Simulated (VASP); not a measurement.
Set up this calculation in VASP 6.6.1, as the native input.

| Item | Value |
| --- | --- |
| Task | single point |
| Functional | PBE |
| Potentials or basis | VASP PAW PBE potentials, release 64 (C) |
| Cutoff | 520 eV |
| k mesh | 10 × 10 × 1 |
| Occupations | gaussian, width 0.03 eV |
| Spin | no spin polarisation |
| Dipole correction | yes |
| Further INCAR settings | ALGO = Normal; EDIFF = 1e-06; NBANDS = 21; NELMDL = -8 |

The structure of C lies in POSCAR:

```
C
1.0
    2.5255209687      0.0000000000      0.0000000000
    0.0000000000      2.5255209687      0.0000000000
    0.0000000000      0.0000000000     26.3024016157
C
6
Direct
    0.0000000000      0.0000000000      0.4182127610
    0.0000000000      0.5000000000      0.4477205978
    0.5000000000      0.5000000000      0.4836260165
    0.5000000000      1.0000000000      0.5163739326
    0.0000000000      0.0000000000      0.5522793738
    0.0000000000      0.5000000000      0.5817872390
```

The input as run:

INCAR

```
PREC     = Accurate       # precision mode
ENCUT    = 520            # plane-wave cutoff, eV
EDIFF    = 1E-6           # SCF threshold, eV
ISMEAR   = 0              # smearing method
SIGMA    = 0.03           # smearing width, eV
LREAL    = F              # projectors in reciprocal space
LASPH    = T              # aspherical terms in the spheres
NELM     = 120            # most SCF steps
ALGO     = Normal         # electronic algorithm
ISIF     = 2              # what is computed and relaxed
LWAVE    = F              # write WAVECAR
LCHARG   = F              # write CHGCAR
LDIPOL   = T            
IDIPOL   = 3            
DIPOL    = 0.5 0.5 0.500
GGA      = PE             # functional
NBANDS   = 21             # bands
GGA_COMPAT= F            
NELMDL   = -8
```

KPOINTS

```
Automatic mesh
0
Gamma
  10 10 1
```

Potentials or basis: VASP PAW PBE potentials, release 64 (C).

Command:

```sh
$ cat potpaw_PBE.64/C/POTCAR > POTCAR
$ mpirun -np 1 vasp_std > vasp.out
```

Results of the run:

| Property | Result |
| --- | --- |
| Largest force | 0.048 eV/Å |
| Band gap on the k mesh | zero (bands 12 and 13 overlap by 0.77 eV) |

It took 3.5 min on 1 thread of Intel Xeon 8481C (shared host), peak memory 0.29 GiB.
